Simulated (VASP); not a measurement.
Runs of VASP 6.6.1 on Na3SF. The structure is that of space group Pm-3m (No. 221), or close to it. The cells are those of the table. 

```csv
level,cell,cutoff (eV),gap on the mesh (eV),pressure (GPa)
PBE,"a = 5.128 Å, 5 atoms",600,2.69,(b)
PBE,"a = 5.075 Å, 5 atoms",600,2.75,1.3
r2SCAN,"a = 5.043 Å, 5 atoms",660,(a),1.3
r2SCAN,"a = 5.096 Å, 5 atoms",660,3.22,0.5
PBE,"a = 5.282 Å, 5 atoms",600,2.52,-1.0
```

Alike in all rows: task single point; potentials or basis VASP PAW PBE potentials, release 64 (F, S, Na_pv); no spin polarisation; k mesh 4 × 4 × 4; smearing gaussian 0.01 eV.

Question: Estimate the missing entries.

Answer: (a) 3.27; (b) 0.6.

Caveats: the PAW data sets were made with another functional, which shifts forces and pressure a little (at least some runs).

Run times: 5 timed runs behind this (inputs of 5 atoms) took 29 s to 4 min of wall time each (median 88 s), on one MPI rank of Intel Xeon (Emerald Rapids) or Intel Xeon 8481C. The hosts were shared with other jobs, which can slow a run.
